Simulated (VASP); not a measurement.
# VBiO4 (I4_1/amd) in VASP: notebook

Runs on VBiO4. Level: PBE. Tasks: single point.

Everything below comes from runs of VASP 6.6.1. Logs are shortened: lines on timing, memory, paths and dates and some standing lists are left out, and cuts for length are marked.

### Step 1. The cell of the first run

It takes space group I4_1/amd (No. 141, tetragonal). The conventional cell has a = 7.304 Å, b = 7.304 Å, c = 6.441 Å, α = 90.00°, β = 90.00°, γ = 90.00°. V (site symmetry -4m2) has 4 O at 1.71 Å within 2.3 Å. Within 3.3 Å of Bi (site symmetry -4m2) lie 8 O at 2.39 to 2.51 Å and 2 V at 3.22 Å. O (site symmetry m) has 1 V at 1.71 Å and 1 Bi at 2.39 Å within 2.4 Å.

### Step 2. Single point, PBE

The input, INCAR:

```
SYSTEM = VBiO4
  PREC = Accurate
  ENCUT = 520
  EDIFF = 1E-6
  ISMEAR = -1
  SIGMA = 0.02
  LREAL = .FALSE.
  LASPH = .TRUE.
  NELM = 60
  ALGO = Normal
  ISIF = 2
  LWAVE = .FALSE.
  LCHARG = .FALSE.
  GGA = PE
  NBANDS = 64
```

The input, KPOINTS:

```
Automatic mesh
0
G
  6 6 6
  0 0 0
```

The input, POSCAR:

```
VBiO4
1.0
   -3.6517726647      3.6517726647      3.2203408470
    3.6517726647     -3.6517726647      3.2203408470
    3.6517726647      3.6517726647     -3.2203408470
V Bi O
2 2 8
Direct
    0.2500000000      0.7500000000      0.5000000000
    0.5000000000      0.5000000000      0.0000000000
    0.0000000000      0.0000000000      0.0000000000
    0.7500000000      0.2500000000      0.5000000000
    0.6690800296      0.4879909734      0.8189109438
    0.6001690858      0.9190800296      0.6810890562
    0.0809199704      0.3998309142      0.3189109438
    0.2379909734      0.9190800296      0.3189109438
    0.5120090266      0.3309199704      0.1810890562
    0.6690800296      0.8501690858      0.1810890562
    0.1498309142      0.3309199704      0.8189109438
    0.0809199704      0.7620090266      0.6810890562
```

Potentials or basis: VASP PAW PBE potentials, release 64 (V_sv, Bi_d, O).

The run is started by

```bash
> cat potpaw_PBE.64/V_sv/POTCAR potpaw_PBE.64/Bi_d/POTCAR potpaw_PBE.64/O/POTCAR > POTCAR
> mpirun -np 1 vasp_std > vasp.out
```

OUTCAR:

```text
SYSTEM = VBiO4
   PREC = Accurate
   ENCUT = 520
   EDIFF = 1E-6
   ISMEAR = -1
   LREAL = .FALSE.
   LASPH = .TRUE.
   NELM = 60
   ISIF = 2
   GGA = PE

 ion  position               nearest neighbor table
   1  0.250  0.750  0.500-   6 1.71   7 1.71   8 1.71  12 1.71   4 3.22   4 3.22
   2  0.500  0.500  0.000-  10 1.71  11 1.71   5 1.71   9 1.71   3 3.22   3 3.22
   3  0.000  0.000  0.000-   8 2.39  12 2.39   6 2.39   7 2.39   9 2.51   5 2.51  10 2.51  11 2.51
                             2 3.22   2 3.22
   4  0.750  0.250  0.500-   5 2.39   9 2.39  10 2.39  11 2.39  12 2.51   8 2.51   6 2.51   7 2.51
                             1 3.22   1 3.22
   5  0.669  0.488  0.819-   2 1.71   4 2.39   3 2.51
   6  0.600  0.919  0.681-   1 1.71   3 2.39   4 2.51
   7  0.081  0.400  0.319-   1 1.71   3 2.39   4 2.51
   8  0.238  0.919  0.319-   1 1.71   3 2.39   4 2.51
   9  0.512  0.331  0.181-   2 1.71   4 2.39   3 2.51
  10  0.669  0.850  0.181-   2 1.71   4 2.39   3 2.51
  11  0.150  0.331  0.819-   2 1.71   4 2.39   3 2.51
  12  0.081  0.762  0.681-   1 1.71   3 2.39   4 2.51

  LATTYP: Found a body centered tetragonal cell.
 ALAT       =     7.3035453294
 C/A-ratio  =     0.8818568796

  Lattice vectors:

 A1 = (  -3.6517726647,   3.6517726647,   3.2203408470)
 A2 = (   3.6517726647,  -3.6517726647,   3.2203408470)
 A3 = (   3.6517726647,   3.6517726647,  -3.2203408470)

Analysis of symmetry for initial positions (statically):
=====================================================================
 Subroutine PRICEL returns:
 Original cell was already a primitive cell.

 Routine SETGRP: Setting up the symmetry group for a
 body centered tetragonal supercell.

 Subroutine GETGRP returns: Found 16 space group operations
 (whereof  8 operations were pure point group operations)
 out of a pool of 16 trial point group operations.

The static configuration has the point symmetry D_2d.
 The point group associated with its full space group is D_4h.

Analysis of symmetry for dynamics (positions and initial velocities):
=====================================================================
 Subroutine PRICEL returns:
 Original cell was already a primitive cell.

 Routine SETGRP: Setting up the symmetry group for a
 body centered tetragonal supercell.

 Subroutine GETGRP returns: Found 16 space group operations
 (whereof  8 operations were pure point group operations)
 out of a pool of 16 trial point group operations.

The dynamic configuration has the point symmetry D_2d.
 The point group associated with its full space group is D_4h.

 Subroutine INISYM returns: Found 16 space group operations
 (whereof  8 operations are pure point group operations),
 and found     1 'primitive' translations

----------------------------------------------------------------------------------------

                                     Primitive cell

  volume of cell :     171.7787

  direct lattice vectors                    reciprocal lattice vectors
    -3.651772665  3.651772665  3.220340847     0.000000000  0.136919805  0.155263068
     3.651772665 -3.651772665  3.220340847     0.136919805  0.000000000  0.155263068
     3.651772665  3.651772665 -3.220340847     0.136919805  0.136919805  0.000000000

  length of vectors
     6.086171404  6.086171404  6.086171404     0.207011239  0.207011239  0.193633845

  position of ions in fractional coordinates (direct lattice)
     0.250000000  0.750000000  0.500000000
     0.500000000  0.500000000  0.000000000
     0.000000000  0.000000000  0.000000000
     0.750000000  0.250000000  0.500000000
     0.669080030  0.487990973  0.818910944
     0.600169086  0.919080030  0.681089056
     0.080919970  0.399830914  0.318910944
     0.237990973  0.919080030  0.318910944
     0.512009027  0.330919970  0.181089056
     0.669080030  0.850169086  0.181089056
     0.149830914  0.330919970  0.818910944
     0.080919970  0.762009027  0.681089056

  ion indices of the primitive-cell ions
   primitive index   ion index
                 1           1
                 2           2
                 3           3
                 4           4
                 5           5
                 6           6
                 7           7
                 8           8
                 9           9
                10          10
                11          11
                12          12

----------------------------------------------------------------------------------------

 KPOINTS: Automatic mesh

Automatic generation of k-mesh.
 Grid dimensions read from file:
 generate k-points for:    6    6    6

 Generating k-lattice:

  Cartesian coordinates                     Fractional coordinates (reciprocal lattice)
     0.000000000  0.022819967  0.025877178     0.166666667  0.000000000  0.000000000
     0.022819967  0.000000000  0.025877178     0.000000000  0.166666667  0.000000000
     0.022819967  0.022819967  0.000000000     0.000000000  0.000000000  0.166666667

  Length of vectors
     0.034501873  0.034501873  0.032272307

  Shift w.r.t. Gamma in fractional coordinates (k-lattice)
     0.000000000  0.000000000  0.000000000

 Subroutine IBZKPT returns following result:
 ===========================================

 Found     30 irreducible k-points:

 Following reciprocal coordinates:
            Coordinates               Weight
  0.000000  0.000000  0.000000      1.000000
  0.166667  0.000000  0.000000      8.000000
  0.333333 -0.000000  0.000000      8.000000
  0.500000  0.000000  0.000000      4.000000
  0.166667  0.166667  0.000000      8.000000
  0.333333  0.166667  0.000000     16.000000
[... 16 lines left out ...]
 -0.333333 -0.333333  0.166667      8.000000
 -0.166667 -0.333333  0.166667      8.000000
 [... further k-points ...]
   k-points           NKPTS =     30   k-points in BZ     NKDIM =     30   number of bands    NBANDS=     64
   number of dos      NEDOS =    301   number of ions     NIONS =     12
   total plane-waves  NPLWV = 110592
   dimension x,y,z NGX =    48 NGY =   48 NGZ =   48
   dimension x,y,z NGXF=    96 NGYF=   96 NGZF=   96
   ions per type =               2   2   8
   NGX,Y,Z   is equivalent  to a cutoff of  13.11, 13.11, 13.11 a.u.
   NGXF,Y,Z  is equivalent  to a cutoff of  26.22, 26.22, 26.22 a.u.
 SYSTEM =  VBiO4
   PREC   = accura    normal or accurate (medium, high low for compatibility)
   ISTART =      0    job   : 0-new  1-cont  2-samecut
   ICHARG =      2    charge: 1-file 2-atom 10-const
   ISPIN  =      1    spin polarized calculation?
   LNONCOLLINEAR =      F non collinear calculations
   LSORBIT =      F    spin-orbit coupling
   LASPH  =      T    aspherical Exc in radial PAW
   ENCUT  =  520.0 eV  38.22 Ry    6.18 a.u.  11.32 11.32 11.32*2*pi/ulx,y,z
   NELM   =     60;   NELMIN=  2; NELMDL= -5     # of ELM steps
   EDIFF  = 0.1E-05   stopping-criterion for ELM
   LREAL  =      F    real-space projection
[... 7 lines left out ...]
   TEBEG  =    0.0;   TEEND  =   0.0 temperature during run
   PSTRESS=    0.0 pullay stress
   NELECT =     104.0000    total number of electrons
   NUPDOWN=      -1.0000    fix difference up-down
   EMIN   =  10.00;   EMAX   =-10.00  energy-range for DOS
   EFERMI =   0.00;   METHOD = LEGACY
   ISMEAR =    -1;   SIGMA  =   0.02  broadening in eV -4-tet -1-fermi 0-gaus
   EFERMI_NEDOS =   21; number of points for ismear=-14 and -15
   IALGO  =     38    algorithm
   IMIX   =      4    mixing-type and parameters
     AMIX     =   0.40;   BMIX     =  1.00
     AMIX_MAG =   1.60;   BMIX_MAG =  1.00
  volume/ion in A,a.u.               =      14.31        96.60
  Fermi-wavevector in a.u.,A,eV,Ry     =   1.384935  2.617148 26.096600  1.918046
  Thomas-Fermi vector in A             =   2.509393
   LORBIT       =      0    0 simple, 1 ext, 2 COOP (PROOUT), +10 PAW based schemes
   GGA     = PE    functional components
   LHFCALC =     F    Hartree Fock is set to
   AEXX    =    0.0000 exact exchange contribution
   IVDW    =     0    specifies the selected vdW correction
   LEPSILON=     F    determine dielectric tensor
   LRPA    =     F    only Hartree local field effects (RPA)
 non-spin polarized calculation
  energy-cutoff  :      520.00
  volume of cell :      171.78
 maximum number of plane-waves:      4643
 NGX is ok and might be reduce to    48
   NGX = 23   NGY = 23   NGZ = 23

 number of electron     103.9999985 magnetization

 Free energy of the ion-electron system (eV)
  ---------------------------------------------------
  ext. energy  EPLUGINS =         0.00000000
  ---------------------------------------------------
  free energy    TOTEN  =       -89.22540522 eV

  energy without entropy =      -89.22540522  energy(sigma->0) =      -89.22540522

 E-fermi :   3.7007     XC(G=0): -10.0877

 val. band max:        3.2305182282   @ k =  -0.3333  -0.3333   0.3333
 cond. band min:       5.8265011928   @ k =  -0.3333  -0.3333   0.3333
 fundamental gap:      2.5959829646
 Fermi energy:         3.7006894860

 k-point     1 :       0.0000    0.0000    0.0000
  band No.  band energies     occupation
      1     -60.6969      2.00000
      2     -60.6965      2.00000
      3     -34.7689      2.00000
      4     -34.7688      2.00000
      5     -34.6209      2.00000
      6     -34.6209      2.00000
[... 56 lines left out ...]
     63       8.1510      0.00000
     64       9.4137      0.00000

 k-point     2 :       0.1667    0.0000    0.0000
  band No.  band energies     occupation
      1     -60.6969      2.00000
      2     -60.6966      2.00000
      3     -34.7689      2.00000
      4     -34.7689      2.00000
      5     -34.6209      2.00000
      6     -34.6206      2.00000
[... 56 lines left out ...]
     63       8.2407      0.00000
     64       9.4943      0.00000

 k-point     3 :       0.3333   -0.0000    0.0000
  band No.  band energies     occupation
      1     -60.6968      2.00000
      2     -60.6966      2.00000
      3     -34.7690      2.00000
      4     -34.7689      2.00000
      5     -34.6211      2.00000
      6     -34.6200      2.00000
[... 1396 lines left out ...]
     63       8.4747      0.00000
     64      10.0020      0.00000

 k-point    24 :      -0.1667   -0.3333    0.1667
  band No.  band energies     occupation
      1     -60.6968      2.00000
      2     -60.6966      2.00000
      3     -34.7691      2.00000
      4     -34.7690      2.00000
      5     -34.6211      2.00000
      6     -34.6209      2.00000
[... 56 lines left out ...]
     63       8.1214      0.00000
     64      10.0037      0.00000

 [... further k-points ...]

------------------------ aborting loop because EDIFF is reached ----------------------------------------

  FORCE on cell =-STRESS in cart. coord.  units (eV):
  Direction    XX          YY          ZZ          XY          YZ          ZX
  --------------------------------------------------------------------------------------
  -------------------------------------------------------------------------------------
  Total        4.9521839      4.9521839      5.4140208      0.0000000      0.0000000      0.0000000
  in kB       46.1889452     46.1889452     50.4964916      0.0000000      0.0000000      0.0000000
  external PRESSURE =      47.6247940 kB  Pullay stress =       0.0000000 kB

 VOLUME and BASIS-vectors are now :
 -----------------------------------------------------------------------------
  energy-cutoff  :      520.00
  volume of cell :      171.78
      direct lattice vectors                 reciprocal lattice vectors
    -3.651772665  3.651772665  3.220340847     0.000000000  0.136919805  0.155263068
     3.651772665 -3.651772665  3.220340847     0.136919805  0.000000000  0.155263068
     3.651772665  3.651772665 -3.220340847     0.136919805  0.136919805  0.000000000

 POSITION                                       TOTAL-FORCE (eV/Angst)
 -----------------------------------------------------------------------------------
      3.65177      0.00000      1.61017        -0.000000      0.000000      0.000000
      0.00000      0.00000      3.22034        -0.000000      0.000000      0.000000
      0.00000      0.00000      0.00000        -0.000000      0.000000      0.000000
      0.00000      3.65177      1.61017        -0.000000      0.000000      0.000000
      2.32918      3.65177      1.08899        -0.337378     -0.000000      0.226318
      3.65177      1.32259      2.69916        -0.000000      0.337378      0.226318
      2.32918     -0.00000      0.52118        -0.337378      0.000000     -0.226318
      3.65177     -1.32259      2.69916        -0.000000     -0.337378      0.226318
     -0.00000      1.32259      2.13135         0.000000      0.337378     -0.226318
      1.32259      0.00000      4.30933         0.337378      0.000000      0.226318
      3.65177      2.32918     -1.08899        -0.000000     -0.337378     -0.226318
      4.97436      0.00000      0.52118         0.337378      0.000000     -0.226318
 -----------------------------------------------------------------------------------
    total drift:                               -0.000000     -0.000000      0.000000

  FREE ENERGIE OF THE ION-ELECTRON SYSTEM (eV)
  ---------------------------------------------------
  free  energy   TOTEN  =       -89.2254052182 eV

  energy  without entropy=      -89.2254052182  energy(sigma->0) =      -89.22540522
```

Wall time 11 min (1 thread of Intel Xeon Platinum 8488C (Sapphire Rapids), shared host); peak memory 0.47 GiB.

Results:

```
Free energy            : -89.2254 eV
Pressure               : 4.8 GPa
Largest force          : 0.406 eV/Å
Band gap on the k mesh : 2.60 eV
```

Forces in eV/Å, atoms in the order of the input:
```
V    0.000  0.000  0.000
V    0.000  0.000  0.000
Bi   0.000  0.000  0.000
Bi   0.000  0.000  0.000
O   -0.337  0.000  0.226
O    0.000  0.337  0.226
O   -0.337  0.000 -0.226
O    0.000 -0.337  0.226
O    0.000  0.337 -0.226
O    0.337  0.000  0.226
O    0.000 -0.337 -0.226
O    0.337  0.000 -0.226
```

Stress tensor (GPa, compression positive):
```
4.62 0.00 0.00
0.00 4.62 0.00
0.00 0.00 5.05
```

Caveat: the cell stands under pressure; spin-orbit coupling is left out, which moves the levels of the heavy elements.

### Step 3. Single point, PBE

This run uses another cell than the first one, of 14.76 Å³/atom.

The input, INCAR:

```
  ALGO = Normal
  EDIFF = 1E-7
  ENCUT = 520
  GGA = PE
  ISIF = 2
  ISMEAR = -1
  LASPH = True
  LCHARG = False
  LREAL = False
  LWAVE = False
  NBANDS = 64
  NELM = 80
  PREC = Accurate
  SIGMA = 0.02
```

The input, KPOINTS:

```
k-points
0
Gamma
  6 6 6
```

The input, POSCAR:

```
VBiO4
1.0
   -3.6992818807      3.6992818807      3.2362958396
    3.6992818807     -3.6992818807      3.2362958396
    3.6992818807      3.6992818807     -3.2362958396
V Bi O
2 2 8
Direct
    0.2500000000      0.7500000000      0.5000000000
    0.5000000000      0.5000000000      0.0000000000
    0.0000000000      0.0000000000      0.0000000000
    0.7500000000      0.2500000000      0.5000000000
    0.6691052397      0.4887480728      0.8196428331
    0.5994624065      0.9191052397      0.6803571669
    0.0808947603      0.4005375935      0.3196428331
    0.2387480728      0.9191052397      0.3196428331
    0.5112519272      0.3308947603      0.1803571669
    0.6691052397      0.8494624065      0.1803571669
    0.1505375935      0.3308947603      0.8196428331
    0.0808947603      0.7612519272      0.6803571669
```

Potentials or basis: VASP PAW PBE potentials, release 64 (V_sv, Bi_d, O).

The run is started by

```bash
> cat potpaw_PBE.64/V_sv/POTCAR potpaw_PBE.64/Bi_d/POTCAR potpaw_PBE.64/O/POTCAR > POTCAR
> mpirun -np 1 vasp_std > vasp.out
```

Run time: 7.5 min. Hardware: 1 thread of Intel Xeon Platinum 8488C (Sapphire Rapids), shared host; peak memory 0.48 GiB.

It converged, with:

```
Free energy            : -89.3073 eV
Pressure               : 0.5 GPa
Largest force          : 0.140 eV/Å
Band gap on the k mesh : 2.69 eV
```

Forces in eV/Å, atoms in the order of the input:
```
V    0.000  0.000  0.000
V    0.000  0.000  0.000
Bi   0.000  0.000  0.000
Bi   0.000  0.000  0.000
O   -0.112  0.000  0.084
O    0.000  0.112  0.084
O   -0.112  0.000 -0.084
O    0.000 -0.112  0.084
O    0.000  0.112 -0.084
O    0.112  0.000  0.084
O    0.000 -0.112 -0.084
O    0.112  0.000 -0.084
```

Stress tensor (GPa, compression positive):
```
0.42 0.00 0.00
0.00 0.42 0.00
0.00 0.00 0.69
```

Levels at points of the mesh, in eV from the valence-band top:
```
           k point  band 49  band 50  band 51  band 52  band 53  band 54  band 55  band 56
(0.00, 0.00, 0.00)    -0.68    -0.54    -0.54    -0.30     3.11     3.63     3.67     3.78
(0.50, 0.00, 0.00)    -0.83    -0.68    -0.42    -0.12     2.74     3.21     3.35     3.50
(0.50, 0.50, 0.00)    -0.62    -0.62    -0.51    -0.51     3.27     3.27     3.57     3.57
(0.50, 0.50, 0.50)    -0.80    -0.80    -0.74    -0.74     3.47     3.47     3.56     3.56
```

Caveat: spin-orbit coupling is left out, which moves the levels of the heavy elements. A k mesh can miss the band edges.
